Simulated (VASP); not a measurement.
Write the native input for VASP 6.6.1 that does the following.

| Property | Result |
| --- | --- |
| Task | single point |
| Functional | PBEsol |
| Potentials or basis | VASP PAW PBE potentials, release 64 (Pt) |
| Cutoff | 500 eV |
| k mesh | 15 × 15 × 15 |
| Occupations | gaussian, width 0.1 eV |
| Spin | no spin polarisation |
| Dipole correction | no |
| Further INCAR settings | ALGO = Normal; EDIFF = 1e-06; NBANDS = 11 |

The structure of Pt lies in POSCAR:

```
Pt
1.0
    2.7083818991      0.0000000000      0.0000000000
   -1.3541909495      2.3455275278      0.0000000000
    1.3541909495      0.7818425093      2.3244812203
Pt
1
Direct
    0.0000000000      0.0000000000      0.0000000000
```

These files were run (other wordings do the same):

INCAR

```
SYSTEM = Pt
PREC = Accurate ; ENCUT = 500
EDIFF = 1E-6 ; ISMEAR = 0
SIGMA = 0.1 ; LREAL = .False.
LASPH = .True. ; NELM = 120
ALGO = Normal ; ISIF = 2
LWAVE = .False. ; LCHARG = .False.
GGA = PS ; NBANDS = 11
GGA_COMPAT = .False.
```

KPOINTS

```
regular mesh
0
Gamma
  15 15 15
  0 0 0
```

Potentials or basis: VASP PAW PBE potentials, release 64 (Pt).

Launch:

```bash
$ cat potpaw_PBE.64/Pt/POTCAR > POTCAR
$ mpirun -np 1 vasp_std > vasp.out
```

Results of the run:

* Pressure: 5.9 GPa
* Band gap on the k mesh: zero (bands 5 and 6 overlap by 2.30 eV)

Caveat: the stress differs along the axes, from -0 to 9 GPa; the PAW data sets were made with another functional, which shifts forces and pressure a little; spin-orbit coupling is left out, which moves the levels of the heavy elements.

Wall time 34 s on 1 thread of Intel Xeon 8481C, on a shared host, peak memory 0.17 GiB.
